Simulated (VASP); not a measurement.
# FeCo (Pm-3m) in VASP: further runs

FeCo is run at these levels: PBE; tasks: single point.

Everything below comes from runs of VASP 6.6.1. Logs are shortened: lines on timing, memory, paths and dates and some standing lists are left out, and cuts for length are marked.

## (1) The cell of the first run

Symmetry: Pm-3m, No. 221, cubic system. Conventional cell: a = 2.662 Å, b = 2.662 Å, c = 2.662 Å, α = 90.00°, β = 90.00°, γ = 90.00°. Fe (site symmetry m-3m) has 8 Co at 2.31 Å and 6 Fe at 2.66 Å within 3.0 Å. Within 3.0 Å of Co (site symmetry m-3m) lie 8 Fe at 2.31 Å and 6 Co at 2.66 Å.

## (2) Single point, PBE, collinear spin, ferromagnetic start (9.44 Å³/atom)

File INCAR:

```
SYSTEM = FeCo
PREC = Accurate
ENCUT = 600
EDIFF = 1E-6
ISMEAR = 0
SIGMA = 0.15
LREAL = .False.
LASPH = .True.
NELM = 200
ALGO = Normal
ISIF = 2
LWAVE = .False.
LCHARG = .True.
ISPIN = 2
MAGMOM = 3 2.2
LORBIT = 11
NUPDOWN = 5.2
LMAXMIX = 4
GGA = PE
LELF = .True.
LVHAR = .True.
NBANDS = 20
GGA_COMPAT = .False.
```

File KPOINTS:

```
Automatic mesh
0
Gamma
  18 18 18
  0 0 0
```

File POSCAR:

```
FeCo
1.0
    2.6623959418      0.0000000000      0.0000000000
    0.0000000000      2.6623959418      0.0000000000
    0.0000000000      0.0000000000      2.6623959418
Fe Co
1 1
Direct
    0.5000000000      0.5000000000      0.5000000000
    0.0000000000      0.0000000000      0.0000000000
```

Potentials or basis: VASP PAW PBE potentials, release 64 (Fe, Co).

Command:

```sh
$ cat potpaw_PBE.64/Fe/POTCAR potpaw_PBE.64/Co/POTCAR > POTCAR
$ mpirun -np 1 vasp_std > vasp.out
```

OUTCAR:

```text
SYSTEM = FeCo
   PREC = Accurate
   ENCUT = 600
   EDIFF = 1E-6
   ISMEAR = 0
   LREAL = .False.
   LASPH = .True.
   NELM = 200
   ISIF = 2
   ISPIN = 2
   LORBIT = 11
   NUPDOWN = 5.2
   GGA = PE

 ion  position               nearest neighbor table
   1  0.500  0.500  0.500-   2 2.31   2 2.31   2 2.31   2 2.31   2 2.31   2 2.31   2 2.31   2 2.31

   2  0.000  0.000  0.000-   1 2.31   1 2.31   1 2.31   1 2.31   1 2.31   1 2.31   1 2.31   1 2.31

  LATTYP: Found a simple cubic cell.
 ALAT       =     2.6623959418

  Lattice vectors:

 A1 = (   2.6623959418,   0.0000000000,   0.0000000000)
 A2 = (   0.0000000000,   2.6623959418,   0.0000000000)
 A3 = (   0.0000000000,   0.0000000000,   2.6623959418)

Analysis of symmetry for initial positions (statically):
=====================================================================
 Subroutine PRICEL returns:
 Original cell was already a primitive cell.

 Routine SETGRP: Setting up the symmetry group for a
 simple cubic supercell.

 Subroutine GETGRP returns: Found 48 space group operations
 (whereof 48 operations were pure point group operations)
 out of a pool of 48 trial point group operations.

The static configuration has the point symmetry O_h .

Analysis of symmetry for dynamics (positions and initial velocities):
=====================================================================
 Subroutine PRICEL returns:
 Original cell was already a primitive cell.

 Routine SETGRP: Setting up the symmetry group for a
 simple cubic supercell.

 Subroutine GETGRP returns: Found 48 space group operations
 (whereof 48 operations were pure point group operations)
 out of a pool of 48 trial point group operations.

The dynamic configuration has the point symmetry O_h .

Analysis of structural, dynamic, and magnetic symmetry:
=====================================================================
 Subroutine PRICEL returns:
 Original cell was already a primitive cell.

 Routine SETGRP: Setting up the symmetry group for a
 simple cubic supercell.

 Subroutine GETGRP returns: Found 48 space group operations
 (whereof 48 operations were pure point group operations)
 out of a pool of 48 trial point group operations.

The overall configuration has the point symmetry O_h .

 Subroutine INISYM returns: Found 48 space group operations
 (whereof 48 operations are pure point group operations),
 and found     1 'primitive' translations

----------------------------------------------------------------------------------------

                                     Primitive cell

  volume of cell :      18.8720

  direct lattice vectors                    reciprocal lattice vectors
     2.662395942  0.000000000  0.000000000     0.375601534  0.000000000  0.000000000
     0.000000000  2.662395942  0.000000000     0.000000000  0.375601534  0.000000000
     0.000000000  0.000000000  2.662395942     0.000000000  0.000000000  0.375601534

  length of vectors
     2.662395942  2.662395942  2.662395942     0.375601534  0.375601534  0.375601534

  position of ions in fractional coordinates (direct lattice)
     0.500000000  0.500000000  0.500000000
     0.000000000  0.000000000  0.000000000

  ion indices of the primitive-cell ions
   primitive index   ion index
                 1           1
                 2           2

----------------------------------------------------------------------------------------

 KPOINTS: Automatic mesh

Automatic generation of k-mesh.
 Grid dimensions read from file:
 generate k-points for:   18   18   18

 Generating k-lattice:

  Cartesian coordinates                     Fractional coordinates (reciprocal lattice)
     0.020866752  0.000000000  0.000000000     0.055555556  0.000000000  0.000000000
     0.000000000  0.020866752  0.000000000     0.000000000  0.055555556  0.000000000
     0.000000000  0.000000000  0.020866752     0.000000000  0.000000000  0.055555556

  Length of vectors
     0.020866752  0.020866752  0.020866752

  Shift w.r.t. Gamma in fractional coordinates (k-lattice)
     0.000000000  0.000000000  0.000000000

 Subroutine IBZKPT returns following result:
 ===========================================

 Found    220 irreducible k-points:

 Following reciprocal coordinates:
            Coordinates               Weight
  0.000000  0.000000  0.000000      1.000000
  0.055556  0.000000  0.000000      6.000000
  0.111111  0.000000  0.000000      6.000000
  0.166667  0.000000  0.000000      6.000000
  0.222222  0.000000  0.000000      6.000000
  0.277778  0.000000  0.000000      6.000000
[... 16 lines left out ...]
  0.277778  0.111111  0.000000     24.000000
  0.333333  0.111111  0.000000     24.000000
 [... further k-points ...]
   k-points           NKPTS =    220   k-points in BZ     NKDIM =    220   number of bands    NBANDS=     20
   number of dos      NEDOS =    301   number of ions     NIONS =      2
   total plane-waves  NPLWV =  13824
   dimension x,y,z NGX =    24 NGY =   24 NGZ =   24
   dimension x,y,z NGXF=    48 NGYF=   48 NGZF=   48
   ions per type =               1   1
   NGX,Y,Z   is equivalent  to a cutoff of  14.99, 14.99, 14.99 a.u.
   NGXF,Y,Z  is equivalent  to a cutoff of  29.97, 29.97, 29.97 a.u.
 SYSTEM =  FeCo
   PREC   = accura    normal or accurate (medium, high low for compatibility)
   ISTART =      0    job   : 0-new  1-cont  2-samecut
   ICHARG =      2    charge: 1-file 2-atom 10-const
   ISPIN  =      2    spin polarized calculation?
   LNONCOLLINEAR =      F non collinear calculations
   LSORBIT =      F    spin-orbit coupling
   LASPH  =      T    aspherical Exc in radial PAW
   ENCUT  =  600.0 eV  44.10 Ry    6.64 a.u.   5.32  5.32  5.32*2*pi/ulx,y,z
   NELM   =    200;   NELMIN=  2; NELMDL= -5     # of ELM steps
   EDIFF  = 0.1E-05   stopping-criterion for ELM
   LREAL  =      F    real-space projection
   EDIFFG = 0.1E-04   stopping-criterion for IOM
   NSW    =      0    number of steps for IOM
   IBRION =     -1    ionic relax: 0-MD 1-quasi-New 2-CG
   NFREE  =      0    steps in history (QN), initial steepest desc. (CG)
   ISIF   =      2    stress and relaxation
   ISYM   =      2    0-nonsym 1-usesym 2-fastsym
   POTIM  = 0.5000    time-step for ionic-motion
   TEBEG  =    0.0;   TEEND  =   0.0 temperature during run
   PSTRESS=    0.0 pullay stress
   NELECT =      17.0000    total number of electrons
   NUPDOWN=       5.2000    fix difference up-down
   EMIN   =  10.00;   EMAX   =-10.00  energy-range for DOS
   EFERMI =   0.00;   METHOD = LEGACY
   ISMEAR =     0;   SIGMA  =   0.15  broadening in eV -4-tet -1-fermi 0-gaus
   EFERMI_NEDOS =   21; number of points for ismear=-14 and -15
   IALGO  =     38    algorithm
   IMIX   =      4    mixing-type and parameters
     AMIX     =   0.40;   BMIX     =  1.00
     AMIX_MAG =   1.60;   BMIX_MAG =  1.00
  volume/ion in A,a.u.               =       9.44        63.68
  Fermi-wavevector in a.u.,A,eV,Ry     =   1.581073  2.987794 34.011718  2.499791
  Thomas-Fermi vector in A             =   2.681204
   LORBIT       =     11    0 simple, 1 ext, 2 COOP (PROOUT), +10 PAW based schemes
   GGA     = PE    functional components
   LHFCALC =     F    Hartree Fock is set to
   AEXX    =    0.0000 exact exchange contribution
   IVDW    =     0    specifies the selected vdW correction
   LEPSILON=     F    determine dielectric tensor
   LRPA    =     F    only Hartree local field effects (RPA)
 spin polarized calculation
 Gauss-broadening in eV      SIGMA  =   0.15
  energy-cutoff  :      600.00
  volume of cell :       18.87
 maximum number of plane-waves:       651
 NGX is ok and might be reduce to    24

 number of electron      16.9999997 magnetization       5.2000000

 Free energy of the ion-electron system (eV)
  ---------------------------------------------------
  ext. energy  EPLUGINS =         0.00000000
  ---------------------------------------------------
  free energy    TOTEN  =       -14.19204069 eV

  energy without entropy =      -14.18243558  energy(sigma->0) =      -14.18723814

 E-fermi :   9.8063     XC(G=0): -14.2181

 val. band max:       12.4105095391   @ k =   0.3889   0.1111   0.0556
 cond. band min:       9.8067590109   @ k =   0.1667   0.1667   0.0556
 fundamental gap:     -2.6037505282
 Fermi energy:        12.4335111422

 spin component 1

 k-point     1 :       0.0000    0.0000    0.0000
  band No.  band energies     occupation
      1       0.3141      1.00000
      2       3.9254      1.00000
      3       3.9254      1.00000
      4       6.9906      1.00000
      5       6.9906      1.00000
      6       6.9906      1.00000
[... 12 lines left out ...]
     19      37.0029      0.00000
     20      37.0029      0.00000
[... 507 lines left out ...]
 k-point    24 :       0.3333    0.1111    0.0000
  band No.  band energies     occupation
      1       2.8738      1.00000
      2       4.8428      1.00000
      3       5.1430      1.00000
      4       6.7285      1.00000
      5       6.8460      1.00000
      6       7.7714      1.00000
[... 12 lines left out ...]
     19      33.8025      0.00000
     20      38.0742      0.00000

 [... further k-points ...]

 spin component 2

 k-point     1 :       0.0000    0.0000    0.0000
  band No.  band energies     occupation
      1       0.8374      1.00000
      2       5.9869      1.00000
      3       5.9870      1.00000
      4       9.1834      1.00000
      5       9.1834      1.00000
      6       9.1834      1.00000
[... 12 lines left out ...]
     19      37.1818      0.00000
     20      37.1818      0.00000
[... 507 lines left out ...]
 k-point    24 :       0.3333    0.1111    0.0000
  band No.  band energies     occupation
      1       3.4922      1.00000
      2       6.6100      1.00000
      3       7.2970      1.00000
      4       8.8359      1.00000
      5       8.9604      1.00000
      6       9.7982      0.53044
[... 12 lines left out ...]
     19      34.6970      0.00000
     20      38.8413      0.00000

 [... further k-points ...]
[... 5 lines left out ...]
  --------------------------------------------------------------------------------------
  -------------------------------------------------------------------------------------
  Total        9.0842694      9.0842694      9.0842694      0.0000000      0.0000000      0.0000000
  in kB      771.2277671    771.2277671    771.2277671      0.0000000      0.0000000      0.0000000
  external PRESSURE =     771.2277671 kB  Pullay stress =       0.0000000 kB

 VOLUME and BASIS-vectors are now :
 -----------------------------------------------------------------------------
  energy-cutoff  :      600.00
  volume of cell :       18.87
      direct lattice vectors                 reciprocal lattice vectors
     2.662395942  0.000000000  0.000000000     0.375601534  0.000000000  0.000000000
     0.000000000  2.662395942  0.000000000     0.000000000  0.375601534  0.000000000
     0.000000000  0.000000000  2.662395942     0.000000000  0.000000000  0.375601534

 POSITION                                       TOTAL-FORCE (eV/Angst)
 -----------------------------------------------------------------------------------
      1.33120      1.33120      1.33120         0.000000      0.000000      0.000000
      0.00000      0.00000      0.00000         0.000000      0.000000      0.000000
 -----------------------------------------------------------------------------------
    total drift:                                0.000000      0.000000     -0.000000

  FREE ENERGIE OF THE ION-ELECTRON SYSTEM (eV)
  ---------------------------------------------------
  free  energy   TOTEN  =       -14.1920406874 eV

  energy  without entropy=      -14.1824355848  energy(sigma->0) =      -14.18723814

 total charge

# of ion       s       p       d       tot
------------------------------------------
    1        0.585   0.762   6.284   7.631
    2        0.592   0.737   7.342   8.671
--------------------------------------------------
tot          1.176   1.499  13.626  16.302

 magnetization (x)

# of ion       s       p       d       tot
------------------------------------------
    1        0.022   0.043   2.972   3.037
    2        0.011   0.039   2.019   2.069
--------------------------------------------------
tot          0.033   0.082   4.991   5.106
```

Run time: 3 min. Hardware: 1 thread of Intel Xeon 8259CL, shared host; peak memory 0.28 GiB.

Results:

```yaml
Free_energy: -14.1920 eV
Pressure: 77.1 GPa
Net_moment: 5.20 μB per cell
Site_moments: Fe +3.04; Co +2.07 μB
Valence_electrons_inside_the_program's_atomic_spheres: Fe 7.63; Co 8.67
```

Caveat: the cell stands under pressure; the total moment is fixed, so each spin has its own Fermi level and the state may be an excited one.

## (3) Single point, PBE, collinear spin, ferromagnetic start (9.44 Å³/atom)

File INCAR:

```
  PREC = Accurate
  ENCUT = 600
  EDIFF = 1E-6
  ISMEAR = 0
  SIGMA = 0.15
  LREAL = False
  LASPH = True
  NELM = 200
  ALGO = Normal
  ISIF = 2
  LWAVE = False
  LCHARG = False
  ISPIN = 2
  MAGMOM = 0.75 0.55
  LORBIT = 11
  NUPDOWN = 1.3
  LMAXMIX = 4
  GGA = PE
  NBANDS = 20
  GGA_COMPAT = False
```

File KPOINTS:

```
Automatic mesh
0
Gamma
  18 18 18
```

POSCAR is that of step 2.

Potentials or basis: VASP PAW PBE potentials, release 64 (Fe, Co).

Command:

```sh
$ cat potpaw_PBE.64/Fe/POTCAR potpaw_PBE.64/Co/POTCAR > POTCAR
$ mpirun -np 1 vasp_std > vasp.out
```

OUTCAR:

```text
PREC = Accurate
   ENCUT = 600
   EDIFF = 1E-6
   ISMEAR = 0
   LREAL = False
   LASPH = True
   NELM = 200
   ISIF = 2
   ISPIN = 2
   LORBIT = 11
   NUPDOWN = 1.3
   GGA = PE

 ion  position               nearest neighbor table
   1  0.500  0.500  0.500-   2 2.31   2 2.31   2 2.31   2 2.31   2 2.31   2 2.31   2 2.31   2 2.31

   2  0.000  0.000  0.000-   1 2.31   1 2.31   1 2.31   1 2.31   1 2.31   1 2.31   1 2.31   1 2.31

  LATTYP: Found a simple cubic cell.
 ALAT       =     2.6623959418

  Lattice vectors:

[... 1320 lines left out ...]
  external PRESSURE =     368.2937402 kB  Pullay stress =       0.0000000 kB

 VOLUME and BASIS-vectors are now :
 -----------------------------------------------------------------------------
  energy-cutoff  :      600.00
  volume of cell :       18.87
      direct lattice vectors                 reciprocal lattice vectors
     2.662395942  0.000000000  0.000000000     0.375601534  0.000000000  0.000000000
     0.000000000  2.662395942  0.000000000     0.000000000  0.375601534  0.000000000
     0.000000000  0.000000000  2.662395942     0.000000000  0.000000000  0.375601534

 POSITION                                       TOTAL-FORCE (eV/Angst)
 -----------------------------------------------------------------------------------
      1.33120      1.33120      1.33120         0.000000      0.000000      0.000000
      0.00000      0.00000      0.00000         0.000000      0.000000      0.000000
 -----------------------------------------------------------------------------------
    total drift:                                0.000000      0.000000     -0.000000

  FREE ENERGIE OF THE ION-ELECTRON SYSTEM (eV)
  ---------------------------------------------------
  free  energy   TOTEN  =       -14.3044300608 eV

  energy  without entropy=      -14.2593820219  energy(sigma->0) =      -14.28190604

 total charge

# of ion       s       p       d       tot
------------------------------------------
    1        0.550   0.682   6.424   7.656
    2        0.566   0.679   7.393   8.638
--------------------------------------------------
tot          1.115   1.361  13.817  16.294

 magnetization (x)

# of ion       s       p       d       tot
------------------------------------------
    1       -0.008  -0.031   0.529   0.490
    2       -0.000  -0.028   0.830   0.802
--------------------------------------------------
tot         -0.009  -0.058   1.359   1.292
```

OSZICAR:

```text
N       E                     dE             d eps       ncg     rms          rms(c)
DAV:   1     0.888427303301E+02    0.88843E+02   -0.75063E+03 19076   0.123E+03
DAV:   2    -0.117436713127E+02   -0.10059E+03   -0.90134E+02 17896   0.227E+02
DAV:   3    -0.165520616332E+02   -0.48084E+01   -0.45210E+01 19676   0.589E+01
DAV:   4    -0.166216198873E+02   -0.69558E-01   -0.69428E-01 20888   0.623E+00
DAV:   5    -0.166237662533E+02   -0.21464E-02   -0.21460E-02 21052   0.102E+00    0.183E+01
DAV:   6    -0.148896687574E+02    0.17341E+01   -0.54784E+00 19420   0.521E+01    0.102E+01
DAV:   7    -0.180642672471E+02   -0.31746E+01   -0.10396E+01 23008   0.823E+01    0.226E+01
DAV:   8    -0.143511539541E+02    0.37131E+01   -0.21868E+00 23072   0.463E+01    0.318E+00
DAV:   9    -0.143129463903E+02    0.38208E-01   -0.11451E-01 27236   0.615E+00    0.129E+00
DAV:  10    -0.143043050586E+02    0.86413E-02   -0.94661E-03 25788   0.197E+00    0.550E-01
DAV:  11    -0.143041570738E+02    0.14798E-03   -0.36993E-03 27904   0.122E+00    0.306E-01
DAV:  12    -0.143043622499E+02   -0.20518E-03   -0.13023E-03 25376   0.616E-01    0.150E-01
DAV:  13    -0.143044404341E+02   -0.78184E-04   -0.47927E-04 28872   0.428E-01    0.555E-02
DAV:  14    -0.143044333225E+02    0.71116E-05   -0.24537E-05 26540   0.720E-02    0.314E-02
DAV:  15    -0.143044282836E+02    0.50389E-05   -0.55569E-06 14696   0.541E-02    0.180E-02
DAV:  16    -0.143044300488E+02   -0.17652E-05   -0.56197E-06 11612   0.529E-02    0.278E-03
DAV:  17    -0.143044300608E+02   -0.11952E-07   -0.37571E-07  9476   0.690E-03
   1 F= -.14304430E+02 E0= -.14281906E+02  d E =-.450480E-01  mag=     1.3000
```

stdout:

```text
POSCAR found type information on POSCAR FeCo
 POSCAR found :  2 types and       2 ions
 scaLAPACK will be used
 LDA part: xc-table for (Slater+PW92), standard interpolation
 POSCAR, INCAR and KPOINTS ok, starting setup
 FFT: planning ... GRIDC
 FFT: planning ... GRID_SOFT
 FFT: planning ... GRID
 WAVECAR not read
 entering main loop
```

It took 4.4 min on 1 thread of Intel Xeon 8259CL, shared host; peak memory 0.28 GiB.

What came out:

```yaml
Free_energy: -14.3044 eV
Pressure: 36.8 GPa
Net_moment: 1.30 μB per cell
Site_moments: Fe +0.49; Co +0.80 μB
Valence_electrons_inside_the_program's_atomic_spheres: Fe 7.66; Co 8.64
```

Caveat: the cell stands under pressure; the total moment is fixed, so each spin has its own Fermi level and the state may be an excited one.
